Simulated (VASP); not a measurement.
# Zn3In4O (P-3m1) in VASP: single point with PBE

Aim: the single point of Zn3In4O with PBE.

Everything below comes from runs of VASP 6.6.1. Logs are shortened: lines on timing, memory, paths and dates and some standing lists are left out, and cuts for length are marked.

## 1. The cell of the first run

Symmetry: P-3m1, No. 164, trigonal system. The conventional cell has a = 3.424 Å, b = 3.424 Å, c = 15.847 Å, α = 90.00°, β = 90.00°, γ = 120.00°. Zn (site symmetry -3m) has 6 In at 2.91 Å and 6 Zn at 3.42 Å within 3.8 Å. Zn (site symmetry 3m) has 6 In at 2.92 Å and 6 Zn at 3.42 Å within 3.8 Å. In (site symmetry 3m) has 6 Zn at 2.91 to 2.92 Å and 6 In at 3.42 Å within 3.8 Å. Within 3.6 Å of In (site symmetry 3m) lie 3 O at 2.48 Å and 3 Zn at 2.92 Å and 9 In at 3.42 to 3.58 Å. Within 3.5 Å of O (site symmetry -3m) lie 6 In at 2.48 Å and 6 O at 3.42 Å.

## 2. Single point, PBE

Contents of INCAR:

```
ALGO = Normal
EDIFF = 1E-7
ENCUT = 520
GGA = PE
ISIF = 2
ISMEAR = 0
LASPH = T
LCHARG = T
LELF = T
LREAL = F
LVHAR = T
LWAVE = F
NBANDS = 57
NELM = 60
PREC = Accurate
SIGMA = 0.1
```

Contents of KPOINTS:

```
k-points
0
Gamma
  12 12 2
```

Contents of POSCAR:

```
Zn3In4O
1.0
    3.4241178083      0.0000000000      0.0000000000
   -1.7120589041      2.9653730075      0.0000000000
    0.0000000000      0.0000000000     15.8467772166
Zn In O
3 4 1
Direct
    0.0000000000      0.0000000000      0.5000000000
    0.6666666667      0.3333333333      0.2296844448
    0.3333333333      0.6666666667      0.7703155552
    0.3333333333      0.6666666667      0.3653145075
    0.6666666667      0.3333333333      0.6346854925
    0.6666666667      0.3333333333      0.9056573153
    0.3333333333      0.6666666667      0.0943426847
    0.0000000000      0.0000000000      0.0000000000
```

Potentials or basis: VASP PAW PBE potentials, release 64 (Zn, In_d, O).

Command:

```console
$ cat potpaw_PBE.64/Zn/POTCAR potpaw_PBE.64/In_d/POTCAR potpaw_PBE.64/O/POTCAR > POTCAR
$ mpirun -np 1 vasp_std > vasp.out
```

OUTCAR:

```text
EDIFF = 1E-7
   ENCUT = 520
   GGA = PE
   ISIF = 2
   ISMEAR = 0
   LASPH = T
   LREAL = F
   NELM = 60
   PREC = Accurate

 ion  position               nearest neighbor table
   1  0.000  0.000  0.500-   4 2.91   5 2.91   4 2.91   5 2.91   5 2.91   4 2.91
   2  0.667  0.333  0.230-   7 2.92   7 2.92   7 2.92   4 2.92   4 2.92   4 2.92
   3  0.333  0.667  0.770-   6 2.92   6 2.92   6 2.92   5 2.92   5 2.92   5 2.92
   4  0.333  0.667  0.365-   1 2.91   1 2.91   1 2.91   2 2.92   2 2.92   2 2.92
   5  0.667  0.333  0.635-   1 2.91   1 2.91   1 2.91   3 2.92   3 2.92   3 2.92
   6  0.667  0.333  0.906-   8 2.48   8 2.48   8 2.48   3 2.92   3 2.92   3 2.92   7 3.58   7 3.58
                             7 3.58
   7  0.333  0.667  0.094-   8 2.48   8 2.48   8 2.48   2 2.92   2 2.92   2 2.92   6 3.58   6 3.58
                             6 3.58
   8  0.000  0.000  0.000-   6 2.48   7 2.48   7 2.48   6 2.48   6 2.48   7 2.48

  LATTYP: Found a hexagonal cell.
 ALAT       =     3.4241178083
 C/A-ratio  =     4.6279883181

  Lattice vectors:

 A1 = (   3.4241178083,   0.0000000000,   0.0000000000)
 A2 = (  -1.7120589041,   2.9653730075,   0.0000000000)
 A3 = (   0.0000000000,   0.0000000000,  15.8467772166)

Analysis of symmetry for initial positions (statically):
=====================================================================
 Subroutine PRICEL returns:
 Original cell was already a primitive cell.

 Routine SETGRP: Setting up the symmetry group for a
 hexagonal supercell.

 Subroutine GETGRP returns: Found 12 space group operations
 (whereof 12 operations were pure point group operations)
 out of a pool of 24 trial point group operations.

The static configuration has the point symmetry D_3d.

Analysis of symmetry for dynamics (positions and initial velocities):
=====================================================================
 Subroutine PRICEL returns:
 Original cell was already a primitive cell.

 Routine SETGRP: Setting up the symmetry group for a
 hexagonal supercell.

 Subroutine GETGRP returns: Found 12 space group operations
 (whereof 12 operations were pure point group operations)
 out of a pool of 24 trial point group operations.

The dynamic configuration has the point symmetry D_3d.

 Subroutine INISYM returns: Found 12 space group operations
 (whereof 12 operations are pure point group operations),
 and found     1 'primitive' translations

----------------------------------------------------------------------------------------

                                     Primitive cell

  volume of cell :     160.9048

  direct lattice vectors                    reciprocal lattice vectors
     3.424117808  0.000000000  0.000000000     0.292046026  0.168612852  0.000000000
    -1.712058904  2.965373008  0.000000000     0.000000000  0.337225704  0.000000000
     0.000000000  0.000000000 15.846777217     0.000000000  0.000000000  0.063104314

  length of vectors
     3.424117808  3.424117808 15.846777217     0.337225704  0.337225704  0.063104314

  position of ions in fractional coordinates (direct lattice)
     0.000000000  0.000000000  0.500000000
     0.666666667  0.333333333  0.229684445
     0.333333333  0.666666667  0.770315555
     0.333333333  0.666666667  0.365314508
     0.666666667  0.333333333  0.634685492
     0.666666667  0.333333333  0.905657315
     0.333333333  0.666666667  0.094342685
     0.000000000  0.000000000  0.000000000

  ion indices of the primitive-cell ions
   primitive index   ion index
                 1           1
                 2           2
                 3           3
                 4           4
                 5           5
                 6           6
                 7           7
                 8           8

----------------------------------------------------------------------------------------

 KPOINTS: k-points

Automatic generation of k-mesh.
 Grid dimensions read from file:
 generate k-points for:   12   12    2

 Generating k-lattice:

  Cartesian coordinates                     Fractional coordinates (reciprocal lattice)
     0.024337169  0.014051071  0.000000000     0.083333333  0.000000000  0.000000000
     0.000000000  0.028102142  0.000000000     0.000000000  0.083333333  0.000000000
     0.000000000  0.000000000  0.031552157     0.000000000  0.000000000  0.500000000

  Length of vectors
     0.028102142  0.028102142  0.031552157

  Shift w.r.t. Gamma in fractional coordinates (k-lattice)
     0.000000000  0.000000000  0.000000000

 Subroutine IBZKPT returns following result:
 ===========================================

 Found     38 irreducible k-points:

 Following reciprocal coordinates:
            Coordinates               Weight
  0.000000  0.000000  0.000000      1.000000
  0.083333 -0.000000  0.000000      6.000000
  0.166667 -0.000000  0.000000      6.000000
  0.250000 -0.000000  0.000000      6.000000
  0.333333 -0.000000  0.000000      6.000000
  0.416667 -0.000000  0.000000      6.000000
[... 16 lines left out ...]
  0.250000 -0.000000  0.500000      6.000000
  0.333333 -0.000000  0.500000      6.000000
 [... further k-points ...]
   k-points           NKPTS =     38   k-points in BZ     NKDIM =     38   number of bands    NBANDS=     57
   number of dos      NEDOS =    301   number of ions     NIONS =      8
   total plane-waves  NPLWV =  94080
   dimension x,y,z NGX =    28 NGY =   28 NGZ =  120
   dimension x,y,z NGXF=    56 NGYF=   56 NGZF=  240
   ions per type =               3   4   1
   NGX,Y,Z   is equivalent  to a cutoff of  13.59, 13.59, 12.59 a.u.
   NGXF,Y,Z  is equivalent  to a cutoff of  27.19, 27.19, 25.18 a.u.
 SYSTEM =  unknown system
   PREC   = accura    normal or accurate (medium, high low for compatibility)
   ISTART =      0    job   : 0-new  1-cont  2-samecut
   ICHARG =      2    charge: 1-file 2-atom 10-const
   ISPIN  =      1    spin polarized calculation?
   LNONCOLLINEAR =      F non collinear calculations
   LSORBIT =      F    spin-orbit coupling
   LASPH  =      T    aspherical Exc in radial PAW
   ENCUT  =  520.0 eV  38.22 Ry    6.18 a.u.   6.37  6.37 29.46*2*pi/ulx,y,z
   NELM   =     60;   NELMIN=  2; NELMDL= -5     # of ELM steps
   EDIFF  = 0.1E-06   stopping-criterion for ELM
   LREAL  =      F    real-space projection
   EDIFFG = 0.1E-05   stopping-criterion for IOM
   NSW    =      0    number of steps for IOM
   IBRION =     -1    ionic relax: 0-MD 1-quasi-New 2-CG
   NFREE  =      0    steps in history (QN), initial steepest desc. (CG)
   ISIF   =      2    stress and relaxation
   ISYM   =      2    0-nonsym 1-usesym 2-fastsym
   POTIM  = 0.5000    time-step for ionic-motion
   TEBEG  =    0.0;   TEEND  =   0.0 temperature during run
   PSTRESS=    0.0 pullay stress
   NELECT =      94.0000    total number of electrons
   NUPDOWN=      -1.0000    fix difference up-down
   EMIN   =  10.00;   EMAX   =-10.00  energy-range for DOS
   EFERMI =   0.00;   METHOD = LEGACY
   ISMEAR =     0;   SIGMA  =   0.10  broadening in eV -4-tet -1-fermi 0-gaus
   EFERMI_NEDOS =   21; number of points for ismear=-14 and -15
   IALGO  =     38    algorithm
   IMIX   =      4    mixing-type and parameters
     AMIX     =   0.40;   BMIX     =  1.00
     AMIX_MAG =   1.60;   BMIX_MAG =  1.00
  volume/ion in A,a.u.               =      20.11       135.73
  Fermi-wavevector in a.u.,A,eV,Ry     =   1.368551  2.586187 25.482801  1.872933
  Thomas-Fermi vector in A             =   2.494505
   LORBIT       =      0    0 simple, 1 ext, 2 COOP (PROOUT), +10 PAW based schemes
   GGA     = PE    functional components
   LHFCALC =     F    Hartree Fock is set to
   AEXX    =    0.0000 exact exchange contribution
   IVDW    =     0    specifies the selected vdW correction
   LEPSILON=     F    determine dielectric tensor
   LRPA    =     F    only Hartree local field effects (RPA)
 non-spin polarized calculation
 Gauss-broadening in eV      SIGMA  =   0.10
  energy-cutoff  :      520.00
  volume of cell :      160.90
 maximum number of plane-waves:      4364
 NGX is ok and might be reduce to    28
   NGX = 13   NGY = 13   NGZ = 59

 number of electron      94.0000001 magnetization

 Free energy of the ion-electron system (eV)
  ---------------------------------------------------
  ext. energy  EPLUGINS =         0.00000000
  ---------------------------------------------------
  free energy    TOTEN  =       -19.77006157 eV

  energy without entropy =      -19.75432107  energy(sigma->0) =      -19.76219132

 E-fermi :   5.8287     XC(G=0): -10.5802

 val. band max:        5.8225419301   @ k =   0.3333   0.2500   0.0000
 cond. band min:       5.8493971339   @ k =   0.3333   0.2500   0.0000
 fundamental gap:      0.0268552038
 Fermi energy:         5.8287060696

 k-point     1 :       0.0000    0.0000    0.0000
  band No.  band energies     occupation
      1     -12.9536      2.00000
      2      -8.9173      2.00000
      3      -8.9045      2.00000
      4      -8.9045      2.00000
      5      -8.9043      2.00000
      6      -8.8675      2.00000
[... 49 lines left out ...]
     56      14.0867      0.00000
     57      14.1061      0.00000

 k-point     2 :       0.0833   -0.0000    0.0000
  band No.  band energies     occupation
      1     -12.9378      2.00000
      2      -8.9125      2.00000
      3      -8.9007      2.00000
      4      -8.8902      2.00000
      5      -8.8885      2.00000
      6      -8.8698      2.00000
[... 49 lines left out ...]
     56      13.4160      0.00000
     57      13.7162      0.00000

 k-point     3 :       0.1667   -0.0000    0.0000
  band No.  band energies     occupation
      1     -12.8952      2.00000
      2      -8.9183      2.00000
      3      -8.8988      2.00000
      4      -8.8718      2.00000
      5      -8.8468      2.00000
      6      -8.8371      2.00000
[... 1194 lines left out ...]
      1     -12.8382      2.00000
      2      -8.9359      2.00000
      3      -8.9255      2.00000
      4      -8.8580      2.00000
      5      -8.8144      2.00000
      6      -8.7899      2.00000
[... 49 lines left out ...]
     56      11.8391      0.00000
     57      11.8861      0.00000

 k-point    24 :       0.3333   -0.0000    0.5000
  band No.  band energies     occupation
      1     -12.7826      2.00000
      2      -8.9599      2.00000
      3      -8.9566      2.00000
      4      -8.8721      2.00000
      5      -8.8229      2.00000
      6      -8.8184      2.00000
[... 49 lines left out ...]
     56      11.2246      0.00000
     57      11.2663      0.00000

 [... further k-points ...]

------------------------ aborting loop because EDIFF is reached ----------------------------------------

  FORCE on cell =-STRESS in cart. coord.  units (eV):
  Direction    XX          YY          ZZ          XY          YZ          ZX
  --------------------------------------------------------------------------------------
  -------------------------------------------------------------------------------------
  Total        0.0414356      0.0414356      0.0556783      0.0000000      0.0000000      0.0000000
  in kB        0.4125865      0.4125865      0.5544053      0.0000000      0.0000000      0.0000000
  external PRESSURE =       0.4598594 kB  Pullay stress =       0.0000000 kB

 VOLUME and BASIS-vectors are now :
 -----------------------------------------------------------------------------
  energy-cutoff  :      520.00
  volume of cell :      160.90
      direct lattice vectors                 reciprocal lattice vectors
     3.424117808  0.000000000  0.000000000     0.292046026  0.168612852  0.000000000
    -1.712058904  2.965373008  0.000000000     0.000000000  0.337225704  0.000000000
     0.000000000  0.000000000 15.846777217     0.000000000  0.000000000  0.063104314

 POSITION                                       TOTAL-FORCE (eV/Angst)
 -----------------------------------------------------------------------------------
      0.00000      0.00000      7.92339         0.000000      0.000000      0.000000
      1.71206      0.98846      3.63976        -0.000000      0.000000     -0.001087
     -0.00000      1.97692     12.20702         0.000000      0.000000      0.001087
     -0.00000      1.97692      5.78906         0.000000      0.000000     -0.003048
      1.71206      0.98846     10.05772         0.000000     -0.000000      0.003048
      1.71206      0.98846     14.35175         0.000000     -0.000000     -0.009143
     -0.00000      1.97692      1.49503         0.000000      0.000000      0.009143
      0.00000      0.00000      0.00000         0.000000      0.000000      0.000000
 -----------------------------------------------------------------------------------
    total drift:                                0.000000     -0.000000      0.000000

  FREE ENERGIE OF THE ION-ELECTRON SYSTEM (eV)
  ---------------------------------------------------
  free  energy   TOTEN  =       -19.7700615665 eV

  energy  without entropy=      -19.7543210749  energy(sigma->0) =      -19.76219132
```

Run time: 17 min. Hardware: 1 thread of Intel Xeon 8259CL, shared host; peak memory 0.48 GiB.

What came out:

* Free energy: -19.7701 eV
* Pressure: 0.0 GPa
* Largest force: 0.009 eV/Å
* Band gap on the k mesh: zero (bands 47 and 48 overlap by 3.60 eV)

Forces in eV/Å, atoms in the order of the input:
```
Zn   0.000  0.000  0.000
Zn   0.000  0.000 -0.001
Zn   0.000  0.000  0.001
In   0.000  0.000 -0.003
In   0.000  0.000  0.003
In   0.000  0.000 -0.009
In   0.000  0.000  0.009
O    0.000  0.000  0.000
```

Caveat: spin-orbit coupling is left out, which moves the levels of the heavy elements.

The gap in the log of VASP goes by the Fermi energy; the results here count the filled bands.